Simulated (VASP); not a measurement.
Set up this calculation in VASP 6.6.1, as the native input.

| Property | Result |
| --- | --- |
| Task | single point |
| Functional | PBEsol |
| Potentials or basis | VASP PAW PBE potentials, release 64 (Sr_sv, Ti_sv, O) |
| Cutoff | 520 eV |
| k mesh | 8 × 8 × 8 |
| Occupations | gaussian, width 0.05 eV |
| Spin | no spin polarisation |
| Dipole correction | no |
| Further INCAR settings | ALGO = Normal; EDIFF = 1e-07; NBANDS = 51 |

The structure of SrTiO3 lies in POSCAR:

```
SrTiO3
1.0
   -2.5287912954      2.6849586908      3.7870593398
    2.6849586908     -2.5287912954      3.7870593398
    2.6385544530      2.6385544530     -3.6772961822
Sr Ti O
2 2 6
Direct
    0.7500000000      0.2500000000      0.5000000000
    0.2500000000      0.7500000000      0.5000000000
    0.0000000000      0.0000000000      0.0000000000
    0.5000000000      0.5000000000      0.0000000000
    0.2500000000      0.2500000000      0.0000000000
    0.7500000000      0.7500000000      0.0000000000
    0.7252818597      0.2252818597      0.9505637194
    0.2252818597      0.2747181403      0.5000000000
    0.2747181403      0.7747181403      0.0494362806
    0.7747181403      0.7252818597      0.5000000000
```

The input as run:

INCAR

```
  ALGO = Normal
  EDIFF = 1E-7
  ENCUT = 520
  GGA = PS
  ISIF = 2
  ISMEAR = 0
  LASPH = T
  LCHARG = F
  LREAL = F
  LWAVE = F
  NBANDS = 51
  NELM = 60
  PREC = Accurate
  SIGMA = 0.05
```

KPOINTS

```
k-points
0
Gamma
  8 8 8
```

Potentials or basis: VASP PAW PBE potentials, release 64 (Sr_sv, Ti_sv, O).

The run is started by

```bash
$ cat potpaw_PBE.64/Sr_sv/POTCAR potpaw_PBE.64/Ti_sv/POTCAR potpaw_PBE.64/O/POTCAR > POTCAR
$ mpirun -np 1 vasp_std > vasp.out
```

Results of the run:

| Quantity | Value |
| --- | --- |
| Pressure | 22.5 GPa |
| Largest force | 0.180 eV/Å |
| Band gap on the k mesh | 1.96 eV (least direct gap 1.98 eV) |

Caveat: the cell stands under pressure; the PAW data sets were made with another functional, which shifts forces and pressure a little.

Run time: 18 min on 1 thread of Intel(R) Xeon(R) Platinum 8259CL CPU @ 2.50GHz (Skylake/Cascade Lake) (shared host), peak memory 0.73 GiB.
